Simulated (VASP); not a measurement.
Wanted: the native input for a VASP 6.6.1 run.

```
Task                   : single point
Functional             : PBE
Dispersion             : D3(BJ)
Potentials or basis    : VASP PAW PBE potentials, release 64 (Al, P)
Cutoff                 : 400 eV
k mesh                 : 9 × 9 × 1
Occupations            : gaussian, width 0.02 eV
Spin                   : no spin polarisation
Dipole correction      : yes
Further INCAR settings : ALGO = Normal; EDIFF = 1e-06; NBANDS = 11; NELMDL = -8
```

The structure of AlP lies in POSCAR:

```
AlP
1.0
    3.7450000000      0.0000000000      0.0000000000
   -1.8725000000      3.2432651372      0.0000000000
    0.0000000000      0.0000000000     28.0000000000
Al P
1 1
Direct
    0.3333333333      0.6666666667      0.5178571429
    0.6666666667      0.3333333333      0.4821428571
```

These files were run (other wordings do the same):

INCAR

```
SYSTEM = AlP
PREC     = Accurate       ! precision mode
ENCUT    = 400            ! plane-wave cutoff, eV
EDIFF    = 1E-6           ! SCF threshold, eV
ISMEAR   = 0              ! smearing method
SIGMA    = 0.02           ! smearing width, eV
LREAL    = .FALSE.        ! projectors in reciprocal space
LASPH    = .TRUE.         ! aspherical terms in the spheres
NELM     = 120            ! most SCF steps
ALGO     = Normal         ! electronic algorithm
ISIF     = 2              ! what is computed and relaxed
LWAVE    = .FALSE.        ! write WAVECAR
LCHARG   = .TRUE.         ! write CHGCAR
LDIPOL   = .TRUE.       
IDIPOL   = 3            
DIPOL    = 0.5 0.5 0.500
GGA      = PE             ! functional
IVDW     = 12             ! dispersion correction
LELF     = .TRUE.         ! ELF
LVHAR    = .TRUE.       
LVACPOTAV= .TRUE.       
NBANDS   = 11             ! bands
GGA_COMPAT= .FALSE.      
NELMDL   = -8
```

KPOINTS

```
Automatic mesh
0
G
  9 9 1
  0 0 0
```

Potentials or basis: VASP PAW PBE potentials, release 64 (Al, P).

Command:

```console
$ cat potpaw_PBE.64/Al/POTCAR potpaw_PBE.64/P/POTCAR > POTCAR
$ mpirun -np 1 vasp_std > vasp.out
```

Results of the run:

```yaml
Largest_force: 2.196 eV/Å
Band_gap_on_the_k_mesh: 0.63 eV (least direct gap 0.67 eV)
Dispersion_energy_per_atom: -0.137 eV
```

Run time: 44 s on 1 thread of Intel(R) Xeon(R) Platinum 8259CL CPU @ 2.50GHz (Skylake/Cascade Lake) (shared host), peak memory 0.33 GiB.
